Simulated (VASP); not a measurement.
Slab: PdSeO, a slab with vacuum.

```
CELL_PARAMETERS angstrom
3.37910 0.00000 0.00000
-1.68955 2.92639 0.00000
0.00000 0.00000 29.35268
ATOMIC_POSITIONS crystal
Pd 0.00000 0.00000 0.31164
O 0.33333 0.66667 0.34342
Se 0.66667 0.33333 0.26478
```

Base run:

```yaml
Program: VASP 6.6.1
Functional: r2SCAN
Potentials_or_basis: VASP PAW PBE potentials, release 64 (Pd, O, Se)
Cutoff: 520 eV
k_mesh: 12 × 12 × 1
Occupations: gaussian, width 0.01 eV
Spin: no spin polarisation
```

Its results: band gap on the k mesh 0.52 eV, indirect (least direct gap 1.19 eV); largest force 0.033 eV/Å.

Q: The run is repeated on the same cell with these changes: functional from r2SCAN to PBE; further incar settings from ALGO = Normal; EDIFF = 1e-06; NBANDS = 18 to ALGO = Normal; EDIFF = 1e-07; NBANDS = 18. What comes out?

A: Band gap on the k mesh 0.39 eV, indirect (least direct gap 1.01 eV); largest force 0.303 eV/Å.

Caveats: the PAW data sets were made with another functional, which shifts forces and pressure a little (some runs).

A k mesh can miss the band edges.

Wall times with 3 atoms in the input: PBE single point, 2.2 min; r2SCAN single point, 7.3 min. They ran on one MPI rank of Intel Xeon 6975P-C (Granite Rapids). Launch command: `mpirun -np 1 vasp_std > vasp.out`. This isn't a like-for-like benchmark. The hosts were shared, so the times are rough.
